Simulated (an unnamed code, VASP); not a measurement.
Mo in VASP and in the unnamed code

INCAR

```
ALGO = Normal
EDIFF = 1E-6
ENCUT = 520
GGA = CA
ISIF = 2
ISMEAR = -1
LASPH = True
LCHARG = True
LELF = True
LREAL = False
LVHAR = True
LWAVE = False
NBANDS = 28
NELM = 80
PREC = Accurate
SIGMA = 0.1
```

Contents of KPOINTS:

```
k-points
0
Gamma
  9 9 14
```

File POSCAR:

```
Mo
1.0
    4.5939755522      0.0000000000      0.0000000000
   -2.2969877761      3.9784995325      0.0000000000
    0.0000000000      0.0000000000      2.5186132349
Mo
3
Direct
    0.0000000000      1.0000000000      1.0000000000
    0.3333333333      0.6666666667      0.5000000000
    0.6666666667      0.3333333333      0.5000000000
```

Input for the unnamed code:

```yaml
crystal:
  lattice:
    - [4.5939755522, 0.0, 0.0]
    - [-2.2969877761, 3.9784995325, 0.0]
    - [0.0, 0.0, 2.5186132349]
  atoms:
    - { symbol: Mo, position: [0.0, 1.0, 1.0] }
    - { symbol: Mo, position: [0.3333333333, 0.6666666667, 0.5] }
    - { symbol: Mo, position: [0.6666666667, 0.3333333333, 0.5] }
hamiltonian:
  xc: lda
  pseudopotentials:
    kind: paw
    paw:
      Mo: "pseudopotentials/Mo.paw"
basis:
  ecutwfc: 420
  fft_grid_basis: typed
kpoints:
  mp_grid: { grid: [9, 9, 14], shift: [0, 0, 0] }
magnetization:
  spin_polarized: false
scf:
  occupations: { method: fermi_dirac, width: 0.1 }
  lower_state_search: "off"
output:
  stress: true
  write_density: true
  write_potential: true
  elf: true
  volumetric_format: npy
```

Alike in both runs: task single point; functional LDA; k mesh 9 × 9 × 14; occupations fermi-dirac, width 0.1 eV; no spin polarisation.

|  | VASP | unnamed code |
| --- | --- | --- |
| version | VASP 6.6.1 | unnamed code |
| potentials or method | VASP PAW LDA potentials, release 64 (Mo_sv), cutoff 520 eV | plane waves (420 eV) with PAW, scalar-relativistic |
| valence electrons in the cell | 42 | 42 |

The unnamed code gave:

```
pressure (GPa)                                                : 0.1
traceless stress, the component that is largest in VASP (GPa) : -0.77
```

Q: Estimate VASP's values.

A: Pressure (GPa): 1.2; traceless stress, the component that is largest in VASP (GPa): -0.51.

LDA's correlation is that of Perdew and Zunger in VASP and of Perdew and Wang (1992) in the unnamed code.
